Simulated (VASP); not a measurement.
Here is a VASP 6.6.1 calculation.

File POSCAR:

```
TaC
1.0
    0.0000000000      2.2300000000      2.2300000000
    2.2300000000      0.0000000000      2.2300000000
    2.2300000000      2.2300000000      0.0000000000
Ta C
1 1
Direct
    0.0000000000      0.0000000000      0.0000000000
    0.5000000000      0.5000000000      0.5000000000
```

File INCAR.step1:

```
SYSTEM = TaC
PREC     = Accurate       ! precision mode
ENCUT    = 520            ! plane-wave cutoff, eV
EDIFF    = 1E-5           ! SCF threshold, eV
ISMEAR   = -1             ! smearing method
SIGMA    = 0.5            ! smearing width, eV
LREAL    = .False.        ! projectors in reciprocal space
LASPH    = .True.         ! aspherical terms in the spheres
NELM     = 120            ! most SCF steps
ALGO     = Normal         ! electronic algorithm
ISIF     = 2              ! what is computed and relaxed
LWAVE    = .True.         ! write WAVECAR
LCHARG   = .False.        ! write CHGCAR
NBANDS   = 14             ! bands
GGA      = PE             ! functional
GGA_COMPAT= .False.
```

Contents of INCAR.step2:

```
SYSTEM = TaC
PREC     = Accurate       ! precision mode
ENCUT    = 520            ! plane-wave cutoff, eV
EDIFF    = 1E-6           ! SCF threshold, eV
ISMEAR   = -1             ! smearing method
SIGMA    = 0.5            ! smearing width, eV
LREAL    = .False.        ! projectors in reciprocal space
LASPH    = .True.         ! aspherical terms in the spheres
NELM     = 120            ! most SCF steps
ALGO     = Normal         ! electronic algorithm
ISIF     = 2              ! what is computed and relaxed
LWAVE    = .False.        ! write WAVECAR
LCHARG   = .False.        ! write CHGCAR
GGA      = PE             ! functional
LHFCALC  = .True.         ! exact exchange
AEXX     = 0.25           ! exact-exchange fraction
PRECFOCK = Normal       
NBANDS   = 14             ! bands
ISTART   = 1            
GGA_COMPAT= .False.
```

The input KPOINTS:

```
regular mesh
0
Gamma
  2 2 2
  0 0 0
```

Potentials or basis: VASP PAW PBE potentials, release 64 (Ta_pv, C).

The run is started by

```bash
$ cat potpaw_PBE.64/Ta_pv/POTCAR potpaw_PBE.64/C/POTCAR > POTCAR
$ cp INCAR.step1 INCAR
$ mpirun -np 1 vasp_std > vasp.out
$ cp INCAR.step2 INCAR
$ mpirun -np 1 vasp_std > vasp.out
```

Q: Estimate the pressure.

A: 5.6 GPa.

Q: What does it give for the band gap on the k mesh?

A: Zero (an odd number of electrons rules out a gap without spin polarisation).

Caveat: the k points lie up to 1.22 Å⁻¹ apart, too coarse for converged energies and pressures of a metal; so wide a smearing shifts energies and pressures; the PAW data sets were made with another functional, which shifts forces and pressure a little; spin-orbit coupling is left out, which moves the levels of the heavy elements; an odd number of electrons without spin polarisation forces a metal; a magnetic or distorted state may lie lower.

Run time: the PBE0 single point behind this (2 atoms in its input) took 15 s of wall time on one MPI rank of AMD EPYC 7R13 (Zen 3). The host was shared, so the time is rough.
